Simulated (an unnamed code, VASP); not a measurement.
Two plane-wave programs on YZr2

File INCAR:

```
PREC     = Accurate       # precision mode
ENCUT    = 600            # plane-wave cutoff, eV
EDIFF    = 1E-7           # SCF threshold, eV
ISMEAR   = 0              # smearing method
SIGMA    = 0.1            # smearing width, eV
LREAL    = F              # projectors in reciprocal space
LASPH    = T              # aspherical terms in the spheres
NELM     = 60             # most SCF steps
ALGO     = Fast           # electronic algorithm
ISIF     = 3              # what is computed and relaxed
LWAVE    = F              # write WAVECAR
LCHARG   = F              # write CHGCAR
GGA      = PE             # functional
IBRION   = 2              # ionic algorithm
NSW      = 100            # ionic steps
EDIFFG   = -0.01          # ionic threshold
```

Contents of KPOINTS:

```
regular mesh
0
Gamma
  8 8 8
```

POSCAR

```
YZr2
1.0
    0.0000000000      4.2972957105      4.2972957105
    4.2972957105      0.0000000000      4.2972957105
    4.2972957105      4.2972957105      0.0000000000
Y Zr
2 4
Direct
    0.5000000000      0.5000000000      0.5000000000
    0.7500000000      0.7500000000      0.7500000000
    0.1250000000      0.1250000000      0.1250000000
    0.6250000000      0.1250000000      0.1250000000
    0.1250000000      0.1250000000      0.6250000000
    0.1250000000      0.6250000000      0.1250000000
```

Input for the unnamed code:

```yaml
crystal:
  lattice:
    - [0.0, 4.2972957105, 4.2972957105]
    - [4.2972957105, 0.0, 4.2972957105]
    - [4.2972957105, 4.2972957105, 0.0]
  atoms:
    - { symbol: "Y", position: [0.5, 0.5, 0.5] }
    - { symbol: "Y", position: [0.75, 0.75, 0.75] }
    - { symbol: Zr, position: [0.125, 0.125, 0.125] }
    - { symbol: Zr, position: [0.625, 0.125, 0.125] }
    - { symbol: Zr, position: [0.125, 0.125, 0.625] }
    - { symbol: Zr, position: [0.125, 0.625, 0.125] }
basis:
  ecutwfc: 420
kpoints:
  mp_grid: { grid: [8, 8, 8] }
hamiltonian:
  xc: pbe
scf:
  occupations: { method: gaussian, width: 0.1 }
output:
  forces: true
  stress: true
  eigenvalues: true
relax:
  adjacent_minimum: "off"
  f_tol: 0.01
  max_steps: 80
  cell: { stress_tol: 0.05 }
```

Alike in both runs: task relaxation of cell and atoms; functional PBE; k mesh 8 × 8 × 8; occupations gaussian, width 0.1 eV; no spin polarisation.

```csv
,VASP,unnamed code
version,VASP 6.6.1,unnamed code
potentials or method,"VASP PAW PBE potentials, release 64 (Y_sv, Zr_sv)","scalar-relativistic, plane waves, PAW"
plane-wave cutoff (eV),600,420
valence electrons in the cell,70,70
```

|  | VASP | unnamed code | unnamed code less VASP |
| --- | --- | --- | --- |
| gap on the k mesh at the Fermi level, each at its own relaxed structure (eV) | none | none | - |
| relaxed volume (Å³/atom) | 26.57 | 26.59 | +0.015 |
| relaxed length of the cell vector where the two differ most in proportion (Å) | 6.086 | 6.087 | +0.0012 |

A gap of «none» marks a metal or a gap that the smearing closes.

Time and hardware:

|  | unnamed code | VASP |
| --- | --- | --- |
| wall time | 54 s | not given |
| run on | 1 thread | 1 core |
| processor | Arm Neoverse V1 | virtual AMD Turin |
| launch command | `dft run input.yaml --threads 1 --pin off --max-ram 2560MiB --backend cpu --events-out ev --progress --plain --runs-dir out` | `mpirun -np 1 vasp_std > vasp.out` |

Each run was timed once on a host shared with other jobs, which can slow it. The unnamed code's time covers its whole relaxation, of 4 steps. The unnamed code was a development build.
